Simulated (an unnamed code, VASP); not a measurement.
SrTa2O2: VASP beside the unnamed code

```
Sr Ta O
1.0
     5.04802    0.00000    0.00000
    -2.52401    4.37171    0.00000
     0.00000    0.00000    3.96573
Sr Ta O
1 2 2
Cartesian
  0.0000 0.0000 1.9829
  0.0000 2.9145 0.0000
  2.5240 1.4572 0.0000
  0.0000 2.9145 1.9829
  2.5240 1.4572 1.9829
```

Alike in both runs: task single point; functional PBE; k mesh 6 × 6 × 4; occupations gaussian, width 0.1 eV; collinear spin.

```csv
,VASP,unnamed code
version,VASP 6.6.1,unnamed code
potentials or method,"VASP PAW PBE potentials, release 64 (Sr_sv, Ta_pv, O)","scalar-relativistic, plane waves, PAW"
plane-wave cutoff (eV),600,420
valence electrons in the cell,44,48
```

```csv
,VASP,unnamed code,unnamed code less VASP
gap on the k mesh at the Fermi level (eV),none,none,-
pressure (GPa),0.3,0.1,-0.20
"traceless stress, the component that is largest in VASP (GPa)",0.22,-0.24,-0.455
net moment per atom (μB),0.00,0.00,0.000
```

A gap of «none» marks a metal or a gap that the smearing closes. VASP's potentials hold 44 valence electrons a cell and the unnamed code's 48, so a difference there can come from the potentials and not from the codes. The unnamed code's warnings: seeded moment not kept.

The k mesh is coarse, so the values compare programs but aren't converged. Spin-orbit coupling is off throughout.

How long it took:

|  | VASP | unnamed code |
| --- | --- | --- |
| wall time | not given | 16 s |
| run on | 1 core | 1 thread |
| processor | virtual AMD Turin | Intel Xeon at 2.7 GHz |
| launch command | `mpirun -np 1 vasp_std > vasp.out` | `dft run input.yaml --threads 1 --pin off --max-ram 2560MiB --backend cpu --events-out ev --progress --plain --runs-dir out` |

Each time is that of a single run on a host shared with other jobs, which can slow it. A run may also have computed things that aren't shown. The unnamed code was a development build. These times show the scale of the cost.
